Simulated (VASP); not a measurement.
Write the native input for VASP 6.6.1 that does the following.

```
Task                   : relaxation of cell and atoms
Functional             : PBEsol
Potentials or basis    : VASP PAW PBE potentials, release 64 (Pb_d)
Cutoff                 : 500 eV
k mesh                 : 15 × 15 × 15
Occupations            : gaussian, width 0.1 eV
Spin                   : no spin polarisation
Dipole correction      : no
Further INCAR settings : ALGO = Normal; EDIFF = 1e-07; IBRION = 2; EDIFFG = -0.02; NSW = 50; ISIF = 3
```

The structure of Pb lies in POSCAR:

```
Pb
1.0
    0.0000000000      2.4750200000      2.4750200000
    2.4750200000      0.0000000000      2.4750200000
    2.4750200000      2.4750200000      0.0000000000
Pb
1
Direct
    0.0000000000      0.0000000000      0.0000000000
```

These files were run (other wordings do the same):

INCAR

```
PREC = Accurate ; ENCUT = 500
EDIFF = 1E-7 ; ISMEAR = 0
SIGMA = 0.1 ; LREAL = F
LASPH = T ; NELM = 120
ALGO = Normal ; ISIF = 3
LWAVE = F ; LCHARG = F
GGA = PS ; IBRION = 2
NSW = 50 ; EDIFFG = -0.02
GGA_COMPAT = F ; NELMIN = 4
```

KPOINTS

```
Automatic mesh
0
Gamma
  15 15 15
```

Potentials or basis: VASP PAW PBE potentials, release 64 (Pb_d).

Run with:

```bash
$ cat potpaw_PBE.64/Pb_d/POTCAR > POTCAR
$ mpirun -np 1 vasp_std > vasp.out
```

It gave:

```yaml
Relaxed_volume: 29.95 Å³/atom
Relaxed_cell: a = 3.486 Å, b = 3.486 Å, c = 3.486 Å, α = 60.00°, β = 60.00°, γ = 60.00°
Space_group_after_relaxing_to_0.1_Å: Fm-3m (No. 225)
Energy_gained_by_relaxing: 0.7 meV/atom
Ionic_steps: 3
Pressure_after_relaxing: 0.0 GPa
Band_gap_on_the_k_mesh: zero (bands 7 and 8 overlap by 9.09 eV)
```

Caveat: the PAW data sets were made with another functional, which shifts forces and pressure a little; spin-orbit coupling is left out, which moves the levels of the heavy elements.

Run time: 69 s on 1 thread of Intel Xeon 8481C (shared host), peak memory 0.19 GiB.
